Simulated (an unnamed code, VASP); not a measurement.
Hg in VASP and in the unnamed code

```
Hg
1.0
     0.00000    2.25955    2.25955
     2.25955    0.00000    2.25955
     2.25955    2.25955    0.00000
Hg
1
Direct
  0.00000 0.00000 0.00000
```

Alike in both runs: task relaxation of cell and atoms; functional revPBE; k mesh 12 × 12 × 12; occupations fermi-dirac, width 0.1 eV; no spin polarisation.

|  | VASP | unnamed code |
| --- | --- | --- |
| version | VASP 6.6.1 | unnamed code |
| potentials or method | VASP PAW PBE potentials, release 64 (Hg), cutoff 600 eV | plane waves (420 eV) with PAW, scalar-relativistic |
| valence electrons in the cell | 12 | 20 |

The unnamed code gave:

```
gap on the k mesh at the Fermi level, each at its own relaxed structure (eV) : 4.38
relaxed volume (Å³/atom)                                                     : 108.76
relaxed cell length with the largest relative difference (Å)                 : 5.358
```

Q: Which values does VASP return?

A: gap on the k mesh at the Fermi level, each at its own relaxed structure (eV): 2.60; relaxed volume (Å³/atom): 51.70; relaxed cell length with the largest relative difference (Å): 4.182.

VASP's potentials were made for PBE, not for revPBE. One of these differences is far larger than is usual between the two programs; its cause wasn't traced. VASP's potentials hold 12 valence electrons a cell and the unnamed code's 20, so a difference there can come from the potentials and not from the codes. The unnamed code's warnings: xc potential rough in thin density.

Spin-orbit coupling is off throughout. Noted on VASP's run: the volume moved by over 15 %.

Cost of the runs:

|  | VASP | unnamed code |
| --- | --- | --- |
| wall time | not given | 23 s |
| run on | 1 core | 2 threads |
| processor | Intel Xeon Platinum 8488C (Sapphire Rapids) | Intel Xeon Platinum 8559C (Emerald Rapids) |
| launch command | `mpirun -np 1 vasp_std > vasp.out` | not recorded |

Each time is that of a single run on a shared host, so it is rough. The unnamed code's time covers its whole relaxation, of 31 steps. The unnamed code was a development build.
